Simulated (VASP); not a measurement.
System: MoSeO, a slab with vacuum.

```
Mo O Se
1.0
     2.93541    0.00000    0.00000
    -1.46770    2.54214    0.00000
     0.00000    0.00000   30.15497
Mo O Se
1 1 1
Direct
  0.33333 0.66667 0.30567
  0.66667 0.33333 0.34367
  0.66667 0.33333 0.24603
```

This cell differs from its parent crystal: strain -4.0%.

Base run:

- Program: VASP 6.6.1
- Functional: HSE06
- Potentials or basis: VASP PAW PBE potentials, release 64 (Mo_sv, O, Se)
- Cutoff: 520 eV
- k mesh: 6 × 6 × 1
- Occupations: gaussian, width 0.01 eV
- Spin: no spin polarisation

Its results: band gap on the k mesh 1.96 eV (least direct gap 2.90 eV); largest force 0.380 eV/Å.

Task: The run is repeated on the same cell with these changes: functional from HSE06 to r2SCAN; k mesh from 6 × 6 × 1 to 12 × 12 × 1. What comes out?

Result: Band gap on the k mesh 1.49 eV (least direct gap 2.34 eV); largest force 0.090 eV/Å.

Several settings changed at once.

Caveats: the PAW data sets were made with another functional, which shifts forces and pressure a little.

A k mesh can miss the band edges.

Wall time of the runs with 3 atoms in the input: r2SCAN single point, 4.1 min on one MPI rank of Intel Xeon 6975P-C (Granite Rapids); HSE06 single point, 32 min on one MPI rank of Intel Xeon Platinum 8124M (Skylake/Cascade Lake). Each time covers all that its run computed. The hosts were shared with other jobs, which can slow a run.
